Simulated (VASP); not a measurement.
Wanted: the native input for a VASP 6.6.1 run.

```yaml
Task: relaxation of cell and atoms
Functional: PBE
Potentials_or_basis: VASP PAW PBE potentials, release 64 (Cu, I)
Cutoff: 600 eV
k_mesh: 8 × 8 × 8
Occupations: gaussian, width 0.02 eV
Spin: no spin polarisation
Dipole_correction: no
Further_INCAR_settings: ALGO = Normal; EDIFF = 1e-07; IBRION = 2; EDIFFG = -0.002; NSW = 100; ISIF = 3
```

The structure of CuI lies in POSCAR:

```
CuI
1.0
    0.0000000000      3.0000000000      3.0000000000
    3.0000000000      0.0000000000      3.0000000000
    3.0000000000      3.0000000000      0.0000000000
Cu I
1 1
Direct
    0.0000000000      0.0000000000      0.0000000000
    0.2500000000      0.2500000000      0.2500000000
```

One way to write it, as run:

INCAR

```
PREC = Accurate ; ENCUT = 600
EDIFF = 1E-7 ; ISMEAR = 0
SIGMA = 0.02 ; LREAL = F
LASPH = T ; NELM = 120
ALGO = Normal ; ISIF = 3
LWAVE = F ; LCHARG = F
GGA = PE ; IBRION = 2
NSW = 100 ; EDIFFG = -0.002
GGA_COMPAT = F ; NELMIN = 4
```

KPOINTS

```
regular mesh
0
Gamma
  8 8 8
```

Potentials or basis: VASP PAW PBE potentials, release 64 (Cu, I).

Run with:

```sh
$ cat potpaw_PBE.64/Cu/POTCAR potpaw_PBE.64/I/POTCAR > POTCAR
$ mpirun -np 1 vasp_std > vasp.out
```

Results of the run:

- Relaxed volume: 28.12 Å³/atom
- Relaxed cell: a = 4.301 Å, b = 4.301 Å, c = 4.301 Å, α = 60.00°, β = 60.00°, γ = 60.00°
- Space group after relaxing (to 0.1 Å): F-43m (No. 216)
- Energy gained by relaxing: 5.9 meV/atom
- Ionic steps: 3
- Pressure after relaxing: 0.0 GPa
- Band gap on the k mesh: 1.12 eV

Caveat: spin-orbit coupling is left out, which moves the levels of the heavy elements.

Wall time 90 s on 1 thread of Intel Xeon 8481C, with other jobs on the host, peak memory 0.22 GiB.
